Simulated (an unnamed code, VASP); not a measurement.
**One calculation of Ge2TeO3, two programs**

```
CELL_PARAMETERS angstrom
5.51502 0.00000 0.00000
-2.75751 4.77615 0.00000
0.00000 0.00000 3.82887
ATOMIC_POSITIONS crystal
Ge 0.33333 0.66667 0.50000
Ge 0.66667 0.33333 0.50000
Te 0.00000 0.00000 0.50000
O 0.33333 0.66667 0.00000
O 0.66667 0.33333 0.00000
O 0.00000 0.00000 0.00000
```

Alike in both runs: functional PBE; k mesh 6 × 6 × 4; occupations gaussian, width 0.1 eV; no spin polarisation.

The unnamed code relaxed the structure, and its values are those at the end. VASP's run is a single point on that final structure, the one shown.

```csv
,VASP,unnamed code
version,VASP 6.6.1,unnamed code
potentials or method,"VASP PAW PBE potentials, release 64 (Ge_d, Te, O)","scalar-relativistic, plane waves, PAW"
plane-wave cutoff (eV),520,420
valence electrons in the cell,52,62
```

|  | VASP | unnamed code | unnamed code less VASP |
| --- | --- | --- | --- |
| gap on the k mesh at the Fermi level (eV) | none | none | - |
| pressure (GPa) | 0.1 | 0.1 | 0.00 |

A gap of «none» marks a metal or a gap that the smearing closes. VASP's potentials hold 52 valence electrons a cell and the unnamed code's 62, so a difference there can come from the potentials and not from the codes.

The k mesh is coarse, so the values compare programs but aren't converged. Neither program's run includes spin-orbit coupling.

Cost of the runs:

- unnamed code: 116 s of wall time on 1 thread of an Intel Xeon Platinum 8488C (Sapphire Rapids), started by `dft run input.yaml --threads 1 --pin off --max-ram 2560MiB --backend cpu --events-out ev --progress --plain --runs-dir out`.

Each time is that of a single run on a shared host, so it is rough. The unnamed code's time covers its whole relaxation, of 20 steps. The unnamed code was a development build.
